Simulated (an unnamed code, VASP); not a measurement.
B in VASP and in the unnamed code

```
B
1.0
    -2.24219    2.24219    2.24219
     2.24219   -2.24219    2.24219
     2.24219    2.24219   -2.24219
B
3
Cartesian
  2.2422 0.0000 0.0000
  0.0000 2.2422 0.0000
  0.0000 0.0000 2.2422
```

Alike in both runs: task relaxation of cell and atoms; functional PBE; k mesh 6 × 6 × 6; occupations gaussian, width 0.1 eV; no spin polarisation.

```csv
,VASP,unnamed code
version,VASP 6.6.1,unnamed code
potentials or method,"VASP PAW PBE potentials, release 64 (B), cutoff 600 eV","scalar-relativistic, plane waves, PAW"
valence electrons in the cell,9,9
```

|  | VASP | unnamed code | unnamed code less VASP |
| --- | --- | --- | --- |
| gap on the k mesh at the Fermi level, each at its own relaxed structure (eV) | none | none | - |
| relaxed volume (Å³/atom) | 7.58 | 7.56 | -0.021 |
| relaxed cell length with the largest relative difference (Å) | 3.092 | 3.089 | -0.0028 |

A gap of «none» marks a metal or a gap that the smearing closes.

Noted on VASP's run: the volume moved by over 15 %.

How long it took:

- unnamed code: 7.5 s of wall time on 1 thread of an Arm Neoverse N1, started by `dft run input.yaml --threads 1 --pin off --max-ram 2560MiB --backend cpu --events-out ev --progress --plain --runs-dir out`.

Each run was timed once on a shared host, so it is rough. The unnamed code's time covers its whole relaxation, of 8 steps. The unnamed code was a development build. These times show the scale of the cost.
